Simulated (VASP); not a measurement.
Runs of VASP 6.6.1 on BeGeSb2. Symmetry: P-4m2, No. 115, tetragonal system. Conventional cell: a = 4.175 Å, b = 4.175 Å, c = 5.835 Å, α = 90.00°, β = 90.00°, γ = 90.00°. Within 3.2 Å of Be (site symmetry -4m2) lie 4 Sb at 2.45 Å. Within 3.2 Å of Sb (site symmetry 2mm) lie 2 Be at 2.45 Å and 2 Ge at 2.65 Å. Within 3.5 Å of Ge (site symmetry -4m2) lie 4 Sb at 2.65 Å. 

| level | k mesh | smearing | grid for exact exchange (PRECFOCK) | share of exact exchange | screening parameter | gap on the mesh (eV) | pressure (GPa) | largest force (eV/Å) |
| --- | --- | --- | --- | --- | --- | --- | --- | --- |
| r2SCAN+rVV10 | 4 × 4 × 4 | fermi-dirac 0.02 eV | - | - | - | none | -0.3 | 0.05 |
| r2SCAN | 4 × 4 × 4 | fermi-dirac 0.02 eV | - | - | - | none | 0.3 | 0.05 |
| r2SCAN | 4 × 4 × 4 | methfessel-paxton 0.001 eV | - | - | - | none | 0.3 | 0.05 |
| HSE06 | 4 × 4 × 2 | fermi-dirac 0.02 eV | Normal | 0.25 | 0.2079 1/Å | none | (a) | 0.09 |
| r2SCAN | 4 × 4 × 4 | methfessel-paxton 0.05 eV | - | - | - | none | 0.3 | 0.05 |

Alike in all rows: task single point; potentials or basis VASP PAW PBE potentials, release 64 (Be, Sb, Ge_d); no spin polarisation; cell as given; cutoff (eV) 520.

**Question.** Fill in the values left out.

**Answer.** (a) -1.1.

Caveats: all runs use coarse meshes; the PAW data sets were made with another functional, which shifts forces and pressure a little; spin-orbit coupling is left out, which moves the levels of the heavy elements; semilocal functionals underestimate gaps, and a narrow one can read as zero (at least some runs).

A k mesh can miss the band edges, and the runs leave out spin-orbit coupling on Ge, Sb.

A gap of «none» marks levels without a gap at the run's occupations.

Run times: 5 timed runs behind this (inputs of 4 atoms) took 95 s to 27 min of wall time each (median 2 min), on one MPI rank of Intel Xeon 8259CL. For example: r2SCAN single point (3 runs), 95 s to 2 min each; HSE06 single point, 27 min. Launch command: `mpirun -np 1 vasp_std > vasp.out`. The times give a sense of scale, and aren't a controlled comparison. The hosts were shared with other jobs.
